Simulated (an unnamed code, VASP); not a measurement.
One calculation of PtSe2, two programs

```xyz
6
Lattice="5.9089 0.0000 0.0000 0.0000 6.0889 0.0000 0.0000 0.0000 3.9772" Properties=species:S:1:pos:R:3 pbc="T T T"
Pt    2.9545    3.0444    1.9886
Pt    0.0000    0.0000    0.0000
Se    1.3295    5.0233    1.9886
Se    4.2840    4.1100    0.0000
Se    4.5794    1.0656    1.9886
Se    1.6250    1.9789    0.0000
```

Alike in both runs: task single point; functional PBE; k mesh 4 × 4 × 4; occupations gaussian, width 0.1 eV; no spin polarisation.

|  | VASP | unnamed code |
| --- | --- | --- |
| version | VASP 6.6.1 | unnamed code |
| potentials or method | VASP PAW PBE potentials, release 64 (Pt, Se) | scalar-relativistic, plane waves, PAW |
| plane-wave cutoff (eV) | 520 | 420 |
| valence electrons in the cell | 44 | 100 |

```csv
,VASP,unnamed code,unnamed code less VASP
gap on the k mesh at the Fermi level (eV),none,none,-
pressure (GPa),-5.8,-5.8,+0.05
"traceless stress, the component that is largest in VASP (GPa)",-1.17,-1.17,-0.006
rms of the force components (eV/Å),0.335,0.336,+0.0009
```

Atom by atom the forces differ by 0.003 eV/Å (rms over components). A gap of «none» marks a metal or a gap that the smearing closes. VASP's potentials hold 44 valence electrons a cell and the unnamed code's 100, so a difference there can come from the potentials and not from the codes.

The k mesh is coarse, so the values compare programs but aren't converged. Neither program's run includes spin-orbit coupling.

Run times:

|  | VASP | unnamed code |
| --- | --- | --- |
| wall time | not given | 5.8 s |
| run on | 1 core | 1 thread |
| processor | Intel Xeon 6975P-C (Granite Rapids) | not recorded |
| launch command | `mpirun -np 1 vasp_std > vasp.out` | `dft run input.yaml --threads 1 --pin off --max-ram 2560MiB --backend cpu --events-out ev --progress --plain --runs-dir out` |

Each time is that of a single run on a host shared with other jobs, which can slow it. A run may also have computed things that aren't shown. The unnamed code was a development build.
